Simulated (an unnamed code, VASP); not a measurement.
# Two plane-wave programs on NiO

```xyz
4
Lattice="2.0943 2.0943 0.0000 -2.0943 2.0943 0.0000 0.0000 0.0000 4.4399" Properties=species:S:1:pos:R:3 pbc="T T T"
Ni    0.0000    0.0000    0.0000
Ni    0.0000    2.0943    2.2200
O     0.0000    2.0943    0.0000
O     0.0000    0.0000    2.2200
```

Alike in both runs: task single point; functional r2SCAN; k mesh 10 × 10 × 8; occupations gaussian, width 0.02 eV; collinear spin.

```csv
,VASP,unnamed code
version,VASP 6.6.1,unnamed code
potentials or method,"VASP PAW PBE potentials, release 64 (Ni, O)","scalar-relativistic, plane waves, PAW"
plane-wave cutoff (eV),520,500
valence electrons in the cell,32,48
```

The unnamed code gave:

```
gap on the k mesh at the Fermi level (eV)                     : 0.58
least direct gap on the mesh (eV)                             : 1.31
pressure (GPa)                                                : -9.8
traceless stress, the component that is largest in VASP (GPa) : -6.34
net moment per atom (μB)                                      : 1.00
size of the moment on the site where the two differ most (μB) : 1.67
```

What did VASP give for the same quantities?

gap on the k mesh at the Fermi level (eV): 0.50; least direct gap on the mesh (eV): 1.23; pressure (GPa): -9.9; traceless stress, the component that is largest in VASP (GPa): -6.58; net moment per atom (μB): 1.00; size of the moment on the site where the two differ most (μB): 1.70.

VASP's potentials were made for PBE, not for r2SCAN. Site moments also hang on the region over which each program counts them. VASP's potentials hold 32 valence electrons a cell and the unnamed code's 48, so a difference there can come from the potentials and not from the codes. The unnamed code's warnings: stability check not made.

How long it took:

- unnamed code: 71 s of wall time on 1 thread of an Intel Xeon Platinum 8259CL (Skylake/Cascade Lake), started by `dft run input.yaml --threads 1 --pin off --max-ram 2560MiB --backend cpu --events-out ev --progress --plain --runs-dir out`.

Each time is that of a single run on a shared host, so it is rough. A run may also have computed things that aren't shown. The unnamed code was a development build. These times show the scale of the cost.
